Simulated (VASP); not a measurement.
A run of VASP 6.6.1:

The input INCAR:

```
ALGO = Normal ; EDIFF = 1E-7
ENCUT = 520 ; GGA = CA
ISIF = 2 ; ISMEAR = -1
ISPIN = 2 ; LASPH = True
LCHARG = False ; LMAXMIX = 4
LORBIT = 11 ; LREAL = False
LWAVE = False ; MAGMOM = 2.5 2.5 2.5 2.5
NBANDS = 28 ; NELM = 150
PREC = Accurate ; SIGMA = 0.05
```

File KPOINTS:

```
k-points
0
Gamma
  17 17 5
```

The input POSCAR:

```
Fe
1.0
    2.3960299192      0.0000000000      0.0000000000
   -1.1980149596      2.0750227782      0.0000000000
    0.0000000000      0.0000000000      7.7131946974
Fe
4
Direct
    1.0000000000      1.0000000000      0.0000000000
    0.0000000000      0.0000000000      0.5000000000
    0.3333333333      0.6666666667      0.2500000000
    0.6666666667      0.3333333333      0.7500000000
```

Potentials or basis: VASP PAW LDA potentials, release 64 (Fe).

Run with:

```sh
$ cat potpaw_LDA.64/Fe/POTCAR > POTCAR
$ mpirun -np 1 vasp_std > vasp.out
```

Hardware: 1 thread of Intel(R) Xeon(R) Platinum 8259CL CPU @ 2.50GHz (Skylake/Cascade Lake) (shared host).

Q: Estimate the wall time of this run.

A: Wall time 8.2 min on 1 thread of Intel(R) Xeon(R) Platinum 8259CL CPU @ 2.50GHz (Skylake/Cascade Lake), with other jobs on the host, peak memory 0.24 GiB. Counts: scf iterations 23, k points 99.
